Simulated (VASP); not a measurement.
Wanted: the native input for a VASP 6.6.1 run.

- Task: single point
- Functional: PBE
- Potentials or basis: VASP PAW PBE potentials, release 64 (Co)
- Cutoff: 520 eV
- k mesh: 16 × 16 × 4
- Occupations: gaussian, width 0.05 eV
- Spin: collinear spin, antiferromagnetic start
- Starting moments: [1.5, 1.5, -1.5, -1.5] μB
- Dipole correction: no
- Further INCAR settings: ALGO = Fast; EDIFF = 1e-06; NBANDS = 30

The structure of Co lies in POSCAR:

```
Co
1.0
    2.4937131652      0.0000000000      0.0000000000
   -1.2468565826      2.1596189508      0.0000000000
    0.0000000000      0.0000000000      8.0601803638
Co
4
Direct
    0.3333333333      0.6666666667      0.1250000000
    0.6666666667      0.3333333333      0.3750000000
    0.3333333333      0.6666666667      0.6250000000
    0.6666666667      0.3333333333      0.8750000000
```

One way to write it, as run:

INCAR

```
SYSTEM = Co
PREC = Accurate ; ENCUT = 520
EDIFF = 1E-6 ; ISMEAR = 0
SIGMA = 0.05 ; LREAL = .FALSE.
LASPH = .TRUE. ; NELM = 150
ALGO = Fast ; ISIF = 2
LWAVE = .FALSE. ; LCHARG = .FALSE.
ISPIN = 2 ; MAGMOM = 1.5 1.5 -1.5 -1.5
LORBIT = 11 ; LMAXMIX = 4
GGA = PE ; NBANDS = 30
```

KPOINTS

```
Automatic mesh
0
G
  16 16 4
  0 0 0
```

Potentials or basis: VASP PAW PBE potentials, release 64 (Co).

Launch:

```console
$ cat potpaw_PBE.64/Co/POTCAR > POTCAR
$ mpirun -np 1 vasp_std > vasp.out
```

It gave:

- Pressure: -1.8 GPa
- Largest force: 0.708 eV/Å
- Band gap on the k mesh: zero (filled and empty bands overlap)
- Net moment: 0.00 μB per cell
- Site moments: Co +1.48, -1.48 (each value once) μB
- Valence electrons inside the program's atomic spheres: Co 8.27

Caveat: the antiferromagnetic order is the one typed at the start, and another may lie lower.

Wall time 5.1 min on 1 thread of Intel(R) Xeon(R) Platinum 8259CL CPU @ 2.50GHz (Skylake/Cascade Lake), with other jobs on the host, peak memory 0.32 GiB.
